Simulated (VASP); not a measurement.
# KBr: single point with HSE06

The system is KBr.

```
K Br
1.0
     0.00000    3.49378    3.26016
     3.49378    0.00000    3.26016
     3.49378    3.49378    0.00000
K Br
1 1
Direct
  0.00000 0.00000 0.00000
  0.50000 0.50000 0.50000
```

This cell differs from its parent crystal: epitaxial xy strain +5.8%.

| Quantity | Value |
| --- | --- |
| Program | VASP 6.6.1 |
| Task | single point |
| Functional | HSE06 |
| Potentials or basis | VASP PAW PBE potentials, release 64 (K_sv, Br) |
| Cutoff | 520 eV |
| k mesh | 4 × 4 × 4 |
| Occupations | gaussian, width 0.01 eV |
| Spin | no spin polarisation |
| Dipole correction | no |
| Grid for exact exchange (PRECFOCK) | Normal |
| Further INCAR settings | ALGO = Normal; EDIFF = 1e-07; NBANDS = 15 |
| Share of exact exchange | 0.25 |
| Screening parameter | 0.2079 1/Å |

```
Pressure               : -0.7 GPa
Band gap on the k mesh : 5.31 eV
```

Stress tensor (GPa, compression positive):
```
-1.17  0.00  0.00
 0.00 -1.17  0.00
 0.00  0.00  0.32
```

Levels at points of the mesh, in eV from the valence-band top:
| k point | band 5 | band 6 | band 7 | band 8 | band 9 | band 10 | band 11 | band 12 |
| --- | --- | --- | --- | --- | --- | --- | --- | --- |
| (0.00, 0.00, 0.00) | -12.31 | 0.00 | 0.00 | 0.00 | 5.31 | 8.79 | 8.79 | 9.19 |
| (0.50, 0.00, 0.00) | -12.07 | -1.04 | -0.27 | -0.27 | 7.50 | 9.12 | 10.75 | 11.05 |
| (0.50, 0.50, 0.00) | -12.34 | -0.71 | -0.32 | -0.32 | 7.07 | 8.19 | 10.43 | 10.89 |
| (0.50, 0.00, 0.50) | -12.33 | -0.77 | -0.27 | -0.21 | 7.19 | 8.07 | 10.05 | 10.72 |

It took 10 min on 1 thread of Intel(R) Xeon(R) Platinum 8559C (Emerald Rapids), on a shared host, peak memory 0.34 GiB.

Caveat: the cell differs from its parent crystal (epitaxial xy strain +5.8%); the PAW data sets were made with another functional, which shifts forces and pressure a little.
